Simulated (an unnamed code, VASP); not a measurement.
**One calculation of CaSe, two programs**

```xyz
2
Lattice="0.0000 2.9560 2.9560 2.9560 0.0000 2.9560 2.9560 2.9560 0.0000" Properties=species:S:1:pos:R:3 pbc="T T T"
Se    2.9560    2.9560    2.9560
Ca    0.0000    0.0000    0.0000
```

Alike in both runs: task relaxation of cell and atoms; functional PBE; k mesh 8 × 8 × 8; occupations fermi-dirac, width 0.05 eV; no spin polarisation.

|  | VASP | unnamed code |
| --- | --- | --- |
| version | VASP 6.6.1 | unnamed code |
| potentials or method | VASP PAW PBE potentials, release 64 (Se, Ca_sv), cutoff 600 eV | all-electron LAPW, scalar-relativistic |

The unnamed code gave:

```
relaxed volume (Å³/atom)                                                      : 26.45
relaxed length of the cell vector where the two differ most in proportion (Å) : 4.213
```

**Question.** What did VASP give for the same quantities?

**Answer.** Relaxed volume (Å³/atom): 26.54; relaxed length of the cell vector where the two differ most in proportion (Å): 4.218.

The unnamed code ran all-electron here, and VASP with PAW potentials.

Time and hardware:

- unnamed code: 11 s of wall time on 1 thread of an Arm Neoverse V2, started by `dft run input.yaml --threads 1 --pin off --max-ram 3072MiB --backend cpu --events-out ev --progress --plain --runs-dir out`.

Each time is that of a single run on a shared host, so it is rough. The unnamed code's time covers its whole relaxation, of 4 steps. The unnamed code was a development build. These times show the scale of the cost.
